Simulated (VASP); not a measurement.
Input of a VASP 6.6.1 run:

INCAR

```
SYSTEM = La2In8Rh
PREC     = Accurate       ! precision mode
ENCUT    = 500            ! plane-wave cutoff, eV
EDIFF    = 1E-7           ! SCF threshold, eV
ISMEAR   = -1             ! smearing method
SIGMA    = 0.1            ! smearing width, eV
LREAL    = .False.        ! projectors in reciprocal space
LASPH    = .True.         ! aspherical terms in the spheres
NELM     = 200            ! most SCF steps
ALGO     = Normal         ! electronic algorithm
ISIF     = 3              ! what is computed and relaxed
LWAVE    = .False.        ! write WAVECAR
LCHARG   = .False.        ! write CHGCAR
GGA      = PS             ! functional
IBRION   = 2              ! ionic algorithm
NSW      = 80             ! ionic steps
EDIFFG   = -0.01          ! ionic threshold
GGA_COMPAT= .False.      
NELMIN   = 4            
LMAXMIX  = 6              ! l up to which the mixer works
KPAR     = 4
```

File KPOINTS:

```
regular mesh
0
Gamma
  7 7 3
  0 0 0
```

The input POSCAR:

```
La2In8Rh
1.0
    4.6980000000      0.0000000000      0.0000000000
    0.0000000000      4.6980000000      0.0000000000
    0.0000000000      0.0000000000     12.3440000000
La In Rh
2 8 1
Direct
    0.0000000000      0.0000000000      0.3062700000
    0.0000000000      0.0000000000      0.6937300000
    0.5000000000      0.0000000000      0.5000000000
    0.0000000000      0.5000000000      0.5000000000
    0.5000000000      0.0000000000      0.1178800000
    0.0000000000      0.5000000000      0.1178800000
    0.5000000000      0.0000000000      0.8821200000
    0.0000000000      0.5000000000      0.8821200000
    0.5000000000      0.5000000000      0.3036800000
    0.5000000000      0.5000000000      0.6963200000
    0.0000000000      0.0000000000      0.0000000000
```

Potentials or basis: VASP PAW PBE potentials, release 64 (La, In_d, Rh_pv).

Run with:

```bash
$ cat potpaw_PBE.64/La/POTCAR potpaw_PBE.64/In_d/POTCAR potpaw_PBE.64/Rh_pv/POTCAR > POTCAR
$ mpirun -np 4 vasp_std > vasp.out
```

(1) What does it give for the space group after relaxing (to 0.1 Å)?

(2) Estimate the band gap on the k mesh.

(3) Predict the relaxed cell.

(4) Estimate the relaxed volume.

Answers

(1) P4/mmm (No. 123).

(2) zero (an odd number of electrons rules out a gap without spin polarisation).

(3) a = 4.677 Å, b = 4.677 Å, c = 12.272 Å, α = 90.00°, β = 90.00°, γ = 90.00°.

(4) 24.40 Å³/atom.

Caveat: the PAW data sets were made with another functional, which shifts forces and pressure a little; spin-orbit coupling is left out, which moves the levels of the heavy elements.

Run time: the PBEsol cell relaxation behind this (11 atoms in its input) needed 18 min on 4 MPI ranks of Intel Xeon 6975P-C (Granite Rapids). The host was shared with other jobs.
